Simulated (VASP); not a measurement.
## ScCd2P2: single point with PBE+U

ScCd2P2:

```
Cd P Sc
1.0
     5.72991    1.21593    0.61614
     0.86250    4.88117   -0.73076
     1.24588   -0.14808    4.61444
Cd P Sc
2 2 1
Direct
  0.52388 0.50894 0.06582
  0.89885 0.27908 0.38986
  0.13605 0.79713 0.57013
  0.94733 0.79844 0.13897
  0.40437 0.01970 0.71533
```

```yaml
Program: VASP 6.6.1
Task: single point
Functional: PBE
Potentials_or_basis: VASP PAW PBE potentials, release 64 (Cd, P, Sc_sv)
Cutoff: 520 eV
k_mesh: 3 × 3 × 4
Occupations: gaussian, width 0.1 eV
Spin: no spin polarisation
Hubbard_terms: Sc d U = 6.0 eV
Dipole_correction: no
Further_INCAR_settings: ALGO = Normal; EDIFF = 1e-06; NBANDS = 30
```

The pressure is 0.4 GPa, the largest force is 2.024 eV/Å and the band gap on the k mesh is zero (an odd number of electrons rules out a gap without spin polarisation).

Forces on the atoms (eV/Å):
```
Cd   0.688 -0.300 -0.769
Cd   0.110  1.719  0.613
P   -1.716 -0.682  0.828
P   -0.116 -1.492 -0.468
Sc   1.034  0.755 -0.204
```

Stress tensor (GPa, compression positive):
```
 0.97  1.45  2.59
 1.45  1.32  3.88
 2.59  3.88 -0.98
```

Levels at points of the mesh, in eV from the Fermi level:
```
           k point  band 21  band 22  band 23  band 24  band 25  band 26
(0.00, 0.00, 0.00)    -1.96    -1.23    -0.28     0.01     0.98     1.32
(0.00, 0.00, 0.50)    -1.40    -0.90    -0.13     0.45     1.32     1.48
```

Eigenvalues of the final occupation matrices:
| site | spin | trace | eigenvalues |
| --- | --- | --- | --- |
| site 5 d | 1 | 0.34 | 0.03 0.04 0.05 0.06 0.16 |
| site 5 d | 2 | 0.34 | 0.03 0.04 0.05 0.06 0.16 |

Wall time 91 s on 1 thread of AMD EPYC (Zen 3) (shared host), peak memory 0.25 GiB.

Caveat: the k points lie up to 0.47 Å⁻¹ apart, too coarse for converged energies and pressures of a metal; U without spin polarisation on a metal has little footing; the U is typed as a test and isn't derived for this compound.
